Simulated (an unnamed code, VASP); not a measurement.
# Zr: VASP beside the unnamed code

```
Zr
1.0
     3.23200    0.00000    0.00000
    -1.61600    2.79899    0.00000
     0.00000    0.00000    5.14700
Zr
2
Direct
  0.33333 0.66667 0.25000
  0.66667 0.33333 0.75000
```

Alike in both runs: task relaxation of cell and atoms; functional r2SCAN; k mesh 15 × 15 × 8; occupations gaussian, width 0.1 eV; no spin polarisation.

|  | VASP | unnamed code |
| --- | --- | --- |
| version | VASP 6.6.1 | unnamed code |
| potentials or method | VASP PAW PBE potentials, release 64 (Zr_sv) | scalar-relativistic, plane waves, PAW |
| plane-wave cutoff (eV) | 600 | 500 |
| valence electrons in the cell | 24 | 24 |

```csv
,VASP,unnamed code,unnamed code less VASP
"gap on the k mesh at the Fermi level, each at its own relaxed structure (eV)",none,none,-
relaxed volume (Å³/atom),23.50,23.50,+0.005
relaxed length of the cell vector where the two differ most in proportion (Å),5.148,5.150,+0.0021
```

VASP's potentials were made for PBE, not for r2SCAN. A gap of «none» marks a metal or a gap that the smearing closes.

Time and hardware:

- unnamed code: 116 s of wall time on 1 thread of an Arm Neoverse N1, started by `dft run input.yaml --threads 1 --pin off --max-ram 2560MiB --backend cpu --events-out ev --progress --plain --runs-dir out`.

Each run was timed once on a host shared with other jobs, which can slow it. The unnamed code's time covers its whole relaxation, of 5 steps. The unnamed code was a development build. These times show the scale of the cost.
